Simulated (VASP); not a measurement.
# Li2CoSnS4 (Pc) in VASP: single point with PBE

Aim: the single point of Li2CoSnS4 with PBE.

Program: VASP 6.6.1. These are calculated values, not measurements. Logs are shortened: lines on timing, memory, paths and dates and some standing lists are left out, and cuts for length are marked.

## (1) The cell of the first run

It takes space group Pc (No. 7, monoclinic). The conventional cell has a = 6.446 Å, b = 6.827 Å, c = 10.326 Å, α = 90.00°, β = 128.61°, γ = 90.00°. Li (site symmetry 1) has 4 S at 2.44 to 2.57 Å within 3.2 Å. Li (site symmetry 1) has 4 S at 2.39 to 2.50 Å within 3.2 Å. Co (site symmetry 1) has 4 S at 2.38 to 2.40 Å within 3.1 Å. Sn (site symmetry 1) has 4 S at 2.41 to 2.42 Å within 3.2 Å. S (site symmetry 1) has 2 Li at 2.39 to 2.46 Å and 1 Co at 2.39 Å and 1 Sn at 2.41 Å within 3.2 Å. Within 3.1 Å of S (site symmetry 1) lie 1 Co at 2.38 Å and 2 Li at 2.40 to 2.50 Å and 1 Sn at 2.42 Å. Within 3.2 Å of S (site symmetry 1) lie 1 Co at 2.39 Å and 1 Sn at 2.42 Å and 2 Li at 2.44 to 2.50 Å. S (site symmetry 1) has 1 Co at 2.40 Å and 1 Sn at 2.42 Å and 2 Li at 2.48 to 2.57 Å within 3.2 Å.

## (2) Single point, PBE

Input file INCAR:

```
  ALGO = Normal
  EDIFF = 1E-6
  ENCUT = 520
  GGA = PE
  ISIF = 2
  ISMEAR = -1
  LASPH = True
  LCHARG = False
  LREAL = Auto
  LWAVE = False
  NBANDS = 67
  NELM = 100
  PREC = Accurate
  SIGMA = 0.1
```

Input file KPOINTS:

```
k-points
0
Gamma
  5 5 4
```

Input file POSCAR:

```
Li2CoSnS4
1.0
    6.4456870000      0.0000000000      0.0000000000
    0.0000000000      6.8269490000      0.0000000000
    0.0016870000      0.0000000000      8.0686920000
Li Co Sn S
4 2 2 8
Direct
    0.2960000000      0.1626000000      0.4470000000
    0.7960000000      0.8374000000      0.9470000000
    0.3080000000      0.6600000000      0.2070000000
    0.8080000000      0.3400000000      0.7070000000
    0.7995000000      0.3272900000      0.2065000000
    0.2995000000      0.6727100000      0.7065000000
    0.2990100000      0.1725300000      0.9522100000
    0.7990100000      0.8274700000      0.4522100000
    0.4287000000      0.3297000000      0.1985000000
    0.9287000000      0.6703000000      0.6985000000
    0.9231000000      0.1830000000      0.9564000000
    0.4231000000      0.8170000000      0.4564000000
    0.4177000000      0.8370000000      0.9502000000
    0.9177000000      0.1630000000      0.4502000000
    0.4240000000      0.3420000000      0.7082000000
    0.9240000000      0.6580000000      0.2082000000
```

Potentials or basis: VASP PAW PBE potentials, release 64 (Li_sv, Co, Sn_d, S).

The run is started by

```console
$ cat potpaw_PBE.64/Li_sv/POTCAR potpaw_PBE.64/Co/POTCAR potpaw_PBE.64/Sn_d/POTCAR potpaw_PBE.64/S/POTCAR > POTCAR
$ mpirun -np 1 vasp_std > vasp.out
```

OUTCAR:

```text
EDIFF = 1E-6
   ENCUT = 520
   GGA = PE
   ISIF = 2
   ISMEAR = -1
   LASPH = True
   LREAL = Auto
   NELM = 100
   PREC = Accurate

 ion  position               nearest neighbor table
   1  0.296  0.163  0.447-  14 2.44   9 2.46  12 2.50  15 2.57
   2  0.796  0.837  0.947-  13 2.44  10 2.46  11 2.50  16 2.57
   3  0.308  0.660  0.207-   9 2.39  12 2.40  16 2.48  13 2.50
   4  0.808  0.340  0.707-  10 2.39  11 2.40  15 2.48  14 2.50
   5  0.800  0.327  0.206-  11 2.38  14 2.39   9 2.39  16 2.40
   6  0.300  0.673  0.706-  12 2.38  13 2.39  10 2.39  15 2.40
[... 8 lines left out ...]
  15  0.424  0.342  0.708-   6 2.40   7 2.42   4 2.48   1 2.57
  16  0.924  0.658  0.208-   5 2.40   8 2.42   3 2.48   2 2.57

  LATTYP: Found a simple monoclinic cell.
 ALAT       =     6.4456870000
 B/A-ratio  =     1.0591499401
 C/A-ratio  =     1.2517970817
 COS(beta)  =    -0.0002090797

  Lattice vectors:

 A1 = (   6.4456870000,   0.0000000000,   0.0000000000)
 A2 = (   0.0000000000,  -6.8269490000,   0.0000000000)
 A3 = (  -0.0016870000,   0.0000000000,  -8.0686920000)

Analysis of symmetry for initial positions (statically):
=====================================================================
 Subroutine PRICEL returns:
 Original cell was already a primitive cell.

 Routine SETGRP: Setting up the symmetry group for a
 simple monoclinic supercell.

 Subroutine GETGRP returns: Found  2 space group operations
 (whereof  1 operations were pure point group operations)
 out of a pool of  4 trial point group operations.

The static configuration has the point symmetry C_1 .
 The point group associated with its full space group is C_1h.

Analysis of symmetry for dynamics (positions and initial velocities):
=====================================================================
 Subroutine PRICEL returns:
 Original cell was already a primitive cell.

 Routine SETGRP: Setting up the symmetry group for a
 simple monoclinic supercell.

 Subroutine GETGRP returns: Found  2 space group operations
 (whereof  1 operations were pure point group operations)
 out of a pool of  4 trial point group operations.

The dynamic configuration has the point symmetry C_1 .
 The point group associated with its full space group is C_1h.

 Subroutine INISYM returns: Found  2 space group operations
 (whereof  1 operations are pure point group operations),
 and found     1 'primitive' translations

----------------------------------------------------------------------------------------

                                     Primitive cell

  volume of cell :     355.0578

  direct lattice vectors                    reciprocal lattice vectors
     6.445687000  0.000000000  0.000000000     0.155142501  0.000000000 -0.000032437
     0.000000000  6.826949000  0.000000000     0.000000000  0.146478317  0.000000000
     0.001687000  0.000000000  8.068692000     0.000000000  0.000000000  0.123935825

  length of vectors
     6.445687000  6.826949000  8.068692176     0.155142504  0.146478317  0.123935825

  position of ions in fractional coordinates (direct lattice)
     0.296000000  0.162600000  0.447000000
     0.796000000  0.837400000  0.947000000
     0.308000000  0.660000000  0.207000000
     0.808000000  0.340000000  0.707000000
     0.799500000  0.327290000  0.206500000
     0.299500000  0.672710000  0.706500000
[... 8 lines left out ...]
     0.424000000  0.342000000  0.708200000
     0.924000000  0.658000000  0.208200000

  ion indices of the primitive-cell ions
   primitive index   ion index
                 1           1
                 2           2
                 3           3
                 4           4
                 5           5
                 6           6
[... 8 lines left out ...]
                15          15
                16          16

----------------------------------------------------------------------------------------

 KPOINTS: k-points

Automatic generation of k-mesh.
 Grid dimensions read from file:
 generate k-points for:    5    5    4

 Generating k-lattice:

  Cartesian coordinates                     Fractional coordinates (reciprocal lattice)
     0.031028500  0.000000000 -0.000006487     0.200000000  0.000000000  0.000000000
     0.000000000  0.029295663  0.000000000     0.000000000  0.200000000  0.000000000
     0.000000000  0.000000000  0.030983956     0.000000000  0.000000000  0.250000000

  Length of vectors
     0.031028501  0.029295663  0.030983956

  Shift w.r.t. Gamma in fractional coordinates (k-lattice)
     0.000000000  0.000000000  0.000000000

 Subroutine IBZKPT returns following result:
 ===========================================

 Found     33 irreducible k-points:

 Following reciprocal coordinates:
            Coordinates               Weight
  0.000000  0.000000  0.000000      1.000000
  0.200000  0.000000 -0.000000      2.000000
  0.400000  0.000000 -0.000000      2.000000
  0.000000  0.200000  0.000000      2.000000
  0.200000  0.200000 -0.000000      4.000000
  0.400000  0.200000 -0.000000      4.000000
[... 16 lines left out ...]
 -0.400000  0.400000  0.250000      4.000000
 -0.200000  0.400000  0.250000      4.000000
 [... further k-points ...]
   k-points           NKPTS =     33   k-points in BZ     NKDIM =     33   number of bands    NBANDS=     67
   number of dos      NEDOS =    301   number of ions     NIONS =     16
   total plane-waves  NPLWV = 155520
   dimension x,y,z NGX =    48 NGY =   54 NGZ =   60
   dimension x,y,z NGXF=    96 NGYF=  108 NGZF=  120
   ions per type =               4   2   2   8
   NGX,Y,Z   is equivalent  to a cutoff of  12.38, 13.15, 12.36 a.u.
   NGXF,Y,Z  is equivalent  to a cutoff of  24.76, 26.30, 24.72 a.u.
 SYSTEM =  unknown system
   PREC   = accura    normal or accurate (medium, high low for compatibility)
   ISTART =      0    job   : 0-new  1-cont  2-samecut
   ICHARG =      2    charge: 1-file 2-atom 10-const
   ISPIN  =      1    spin polarized calculation?
   LNONCOLLINEAR =      F non collinear calculations
   LSORBIT =      F    spin-orbit coupling
   LASPH  =      T    aspherical Exc in radial PAW
   ENCUT  =  520.0 eV  38.22 Ry    6.18 a.u.  11.98 12.69 15.00*2*pi/ulx,y,z
   NELM   =    100;   NELMIN=  2; NELMDL= -5     # of ELM steps
   EDIFF  = 0.1E-05   stopping-criterion for ELM
   LREAL  =      T    real-space projection
   EDIFFG = 0.1E-04   stopping-criterion for IOM
   NSW    =      0    number of steps for IOM
   IBRION =     -1    ionic relax: 0-MD 1-quasi-New 2-CG
   NFREE  =      0    steps in history (QN), initial steepest desc. (CG)
   ISIF   =      2    stress and relaxation
   ISYM   =      2    0-nonsym 1-usesym 2-fastsym
   POTIM  = 0.5000    time-step for ionic-motion
   TEBEG  =    0.0;   TEEND  =   0.0 temperature during run
   PSTRESS=    0.0 pullay stress
   NELECT =     106.0000    total number of electrons
   NUPDOWN=      -1.0000    fix difference up-down
   EMIN   =  10.00;   EMAX   =-10.00  energy-range for DOS
   EFERMI =   0.00;   METHOD = LEGACY
   ISMEAR =    -1;   SIGMA  =   0.10  broadening in eV -4-tet -1-fermi 0-gaus
   EFERMI_NEDOS =   21; number of points for ismear=-14 and -15
   IALGO  =     38    algorithm
   IMIX   =      4    mixing-type and parameters
     AMIX     =   0.40;   BMIX     =  1.00
     AMIX_MAG =   1.60;   BMIX_MAG =  1.00
  volume/ion in A,a.u.               =      22.19       149.75
  Fermi-wavevector in a.u.,A,eV,Ry     =   1.094151  2.067645 16.288427  1.197166
  Thomas-Fermi vector in A             =   2.230450
   LORBIT       =      0    0 simple, 1 ext, 2 COOP (PROOUT), +10 PAW based schemes
   GGA     = PE    functional components
   LHFCALC =     F    Hartree Fock is set to
   AEXX    =    0.0000 exact exchange contribution
   IVDW    =     0    specifies the selected vdW correction
   LEPSILON=     F    determine dielectric tensor
   LRPA    =     F    only Hartree local field effects (RPA)
 non-spin polarized calculation
  energy-cutoff  :      520.00
  volume of cell :      355.06
 maximum number of plane-waves:      9589
   NGX = 23   NGY = 25   NGZ = 31

 number of electron     105.9999991 magnetization

 Free energy of the ion-electron system (eV)
  ---------------------------------------------------
  ext. energy  EPLUGINS =         0.00000000
  ---------------------------------------------------
  free energy    TOTEN  =       -71.39200561 eV

  energy without entropy =      -70.63461567  energy(sigma->0) =      -71.01331064

 E-fermi :   3.1452     XC(G=0):  -8.5869

 val. band max:        3.1437471647   @ k =   0.4000   0.0000   0.5000
 cond. band min:       3.1452580094   @ k =   0.4000   0.2000   0.5000
 fundamental gap:      0.0015108446
 Fermi energy:         3.1452000058

 k-point     1 :       0.0000    0.0000    0.0000
  band No.  band energies     occupation
      1     -42.1865      2.00000
      2     -42.1865      2.00000
      3     -42.0041      2.00000
      4     -42.0041      2.00000
      5     -18.6873      2.00000
      6     -18.6872      2.00000
[... 57 lines left out ...]
     64       7.8836      0.00000
     65       8.2754      0.00000

 k-point     2 :       0.2000    0.0000   -0.0000
  band No.  band energies     occupation
      1     -42.1866      2.00000
      2     -42.1866      2.00000
      3     -42.0041      2.00000
      4     -42.0041      2.00000
      5     -18.6873      2.00000
      6     -18.6872      2.00000
[... 57 lines left out ...]
     64       7.7264      0.00000
     65       7.7491      0.00000

 k-point     3 :       0.4000    0.0000   -0.0000
  band No.  band energies     occupation
      1     -42.1866      2.00000
      2     -42.1866      2.00000
      3     -42.0041      2.00000
      4     -42.0041      2.00000
      5     -18.6873      2.00000
      6     -18.6872      2.00000
[... 1417 lines left out ...]
     64       7.2744      0.00000
     65       8.0166      0.00000

 k-point    24 :      -0.2000    0.4000    0.2500
  band No.  band energies     occupation
      1     -42.1866      2.00000
      2     -42.1866      2.00000
      3     -42.0041      2.00000
      4     -42.0041      2.00000
      5     -18.6873      2.00000
      6     -18.6872      2.00000
[... 57 lines left out ...]
     64       7.5251      0.00000
     65       8.1349      0.00000

 [... further k-points ...]

 [bands above 65 left out]

------------------------ aborting loop because EDIFF is reached ----------------------------------------

  FORCE on cell =-STRESS in cart. coord.  units (eV):
  Direction    XX          YY          ZZ          XY          YZ          ZX
  --------------------------------------------------------------------------------------
  -------------------------------------------------------------------------------------
  Total       -4.8701034     -4.3048958     -5.4886227      0.0000000      0.0000000      0.1443831
  in kB      -21.9760563    -19.4255900    -24.7670883      0.0000000      0.0000000      0.6515205
  external PRESSURE =     -22.0562449 kB  Pullay stress =       0.0000000 kB

 VOLUME and BASIS-vectors are now :
 -----------------------------------------------------------------------------
  energy-cutoff  :      520.00
  volume of cell :      355.06
      direct lattice vectors                 reciprocal lattice vectors
     6.445687000  0.000000000  0.000000000     0.155142501  0.000000000 -0.000032437
     0.000000000  6.826949000  0.000000000     0.000000000  0.146478317  0.000000000
     0.001687000  0.000000000  8.068692000     0.000000000  0.000000000  0.123935825

 POSITION                                       TOTAL-FORCE (eV/Angst)
 -----------------------------------------------------------------------------------
      1.90868      1.11006      3.60671         0.107033     -0.014641      0.115385
      5.13236      5.71689      7.64105         0.107033      0.014641      0.115385
      1.98562      4.50579      1.67022        -0.101062      0.072098     -0.111217
      5.20931      2.32116      5.70457        -0.101062     -0.072098     -0.111217
      5.15368      2.23439      1.66618         0.093397      0.131569      0.011186
      1.93168      4.59256      5.70053         0.093397     -0.131569      0.011186
[... 8 lines left out ...]
      2.73417      2.33482      5.71425        -0.326211      0.992004     -0.246775
      5.95617      4.49213      1.67990        -0.326211     -0.992004     -0.246775
 -----------------------------------------------------------------------------------
    total drift:                                0.011179      0.000000     -0.002612

  FREE ENERGIE OF THE ION-ELECTRON SYSTEM (eV)
  ---------------------------------------------------
  free  energy   TOTEN  =       -71.3920056085 eV

  energy  without entropy=      -70.6346156746  energy(sigma->0) =      -71.01331064
```

Wall time 25 min (1 thread of Intel Xeon 8481C, shared host); peak memory 0.69 GiB.

What came out:

```yaml
Free_energy: -71.3920 eV
Largest_force: 1.194 eV/Å
Band_gap_on_the_k_mesh: zero (bands 53 and 54 overlap by 0.14 eV)
```

Forces on the atoms (eV/Å):
```
Li   0.107 -0.015  0.115
Li   0.107  0.015  0.115
Li  -0.101  0.072 -0.111
Li  -0.101 -0.072 -0.111
Co   0.093  0.132  0.011
Co   0.093 -0.132  0.011
Sn  -0.057  0.071 -0.120
Sn  -0.057 -0.071 -0.120
S    1.154 -0.035  0.302
S    1.154  0.035  0.302
S   -0.599  0.261  0.870
S   -0.599 -0.261  0.870
S   -0.271 -0.799 -0.821
S   -0.271  0.799 -0.821
S   -0.326  0.992 -0.247
S   -0.326 -0.992 -0.247
```

Caveat: the cutoff is under 1.25 times the usual one of these potentials, so pressure, stress and relaxed cells hold a basis-set (Pulay) error; spin-orbit coupling is left out, which moves the levels of the heavy elements; the run has no spin polarisation; forces of over 1 eV/Å act on the atoms, so gaps and moduli don't describe the material at rest. With open d or f shells a metallic result of PBE can be an artefact of self-interaction; +U or a hybrid may open a gap.
